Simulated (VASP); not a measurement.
Wanted: the native input for a VASP 6.6.1 run.

| Property | Result |
| --- | --- |
| Task | single point |
| Functional | HSE06 |
| Potentials or basis | VASP PAW PBE potentials, release 64 (Na_pv, Sn_d, Cl) |
| Cutoff | 520 eV |
| k mesh | 4 × 4 × 4 |
| Occupations | gaussian, width 0.01 eV |
| Spin | no spin polarisation |
| Dipole correction | no |
| Grid for exact exchange (PRECFOCK) | Fast |
| Further INCAR settings | ALGO = Normal; EDIFF = 1e-07; NBANDS = 29 |
| Share of exact exchange | 0.25 |
| Screening parameter | 0.2079 1/Å |

Crystal: NaSnCl3.

```
Na Sn Cl
1.0
     5.52801    0.05528    0.00000
     0.05528    5.52801    0.00000
     0.00000    0.00000    5.52801
Na Sn Cl
1 1 3
Cartesian
  0.0000 0.0000 0.0000
  2.7916 2.7916 2.7640
  2.7916 2.7916 0.0000
  2.7640 0.0276 2.7640
  0.0276 2.7640 2.7640
```

This cell differs from its parent crystal: shear xy strain +2.0%.

One way to write it, as run:

POSCAR

```
NaSnCl3
1.0
    5.5280093351      0.0552800934      0.0000000000
    0.0552800934      5.5280093351      0.0000000000
    0.0000000000      0.0000000000      5.5280093351
Na Sn Cl
1 1 3
Direct
    0.0000000000      0.0000000000      0.0000000000
    0.5000000000      0.5000000000      0.5000000000
    0.5000000000      0.5000000000      0.0000000000
    0.5000000000      0.0000000000      0.5000000000
    0.0000000000      0.5000000000      0.5000000000
```

INCAR.step1

```
  PREC = Accurate
  ENCUT = 520
  EDIFF = 1E-5
  ISMEAR = 0
  SIGMA = 0.01
  LREAL = False
  LASPH = True
  NELM = 80
  ALGO = Normal
  ISIF = 2
  LWAVE = True
  LCHARG = False
  GGA = PE
  NBANDS = 29
  KPAR = 4
```

INCAR.step2

```
  PREC = Accurate
  ENCUT = 520
  EDIFF = 1E-7
  ISMEAR = 0
  SIGMA = 0.01
  LREAL = False
  LASPH = True
  NELM = 80
  ALGO = Normal
  ISIF = 2
  LWAVE = False
  LCHARG = False
  GGA = PE
  LHFCALC = True
  HFSCREEN = 0.2079
  PRECFOCK = Fast
  ISTART = 1
  NBANDS = 29
  KPAR = 4
```

KPOINTS

```
Automatic mesh
0
Gamma
  4 4 4
```

Potentials or basis: VASP PAW PBE potentials, release 64 (Na_pv, Sn_d, Cl).

Run with:

```bash
$ cat potpaw_PBE.64/Na_pv/POTCAR potpaw_PBE.64/Sn_d/POTCAR potpaw_PBE.64/Cl/POTCAR > POTCAR
$ cp INCAR.step1 INCAR
$ mpirun -np 4 vasp_std > vasp.out
$ cp INCAR.step2 INCAR
$ mpirun -np 4 vasp_std > vasp.out
```

It gave:

```
Pressure               : 0.2 GPa
Band gap on the k mesh : 1.17 eV (least direct gap 1.24 eV)
```

Caveat: the cell differs from its parent crystal (shear xy strain +2.0%); the PAW data sets were made with another functional, which shifts forces and pressure a little; spin-orbit coupling is left out, which moves the levels of the heavy elements.

Run time: 34 min on 4 MPI ranks on Intel(R) Xeon(R) Platinum 8488C (Sapphire Rapids), with other jobs on the host, peak memory 0.48 GiB a rank.
